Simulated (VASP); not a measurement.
AlAu2, 3 atoms in the cell. The structure is tetragonal, space group I4/mmm (No. 139). Conventional cell: a = 3.248 Å, b = 3.248 Å, c = 8.963 Å, α = 90.00°, β = 90.00°, γ = 90.00°. Al (site symmetry 4/mmm) has 10 Au at 2.67 to 3.13 Å and 4 Al at 3.25 Å within 3.5 Å. Within 3.5 Å of Au (site symmetry 4mm) lie 5 Al at 2.67 to 3.13 Å and 9 Au at 2.71 to 3.25 Å.  This cell differs from its parent crystal: atoms shifted along a free coordinate, c/a of the conventional cell at fixed volume 2.7595.

* Program: VASP 6.6.1
* Task: single point
* Functional: LDA
* Potentials or basis: VASP PAW LDA potentials, release 64 (Al, Au)
* Cutoff: 520 eV
* k mesh: 16 × 16 × 16
* Occupations: gaussian, width 0.15 eV
* Spin: no spin polarisation
* Dipole correction: no
* Further INCAR settings: ALGO = Fast; EDIFF = 1e-06; NBANDS = 20

Potentials or basis: VASP PAW LDA potentials, release 64 (Al, Au).

Launch:

```console
$ cat potpaw_LDA.64/Al/POTCAR potpaw_LDA.64/Au/POTCAR > POTCAR
$ mpirun -np 1 vasp_std > vasp.out
```

Hardware: 1 thread of Intel Xeon 8259CL, with other jobs on the host.

Q: How long does it take, and how much memory?

A: Wall time 21 min on 1 thread of Intel Xeon 8259CL, with other jobs on the host, peak memory 0.4 GiB. Counts: scf iterations 13, k points 349.
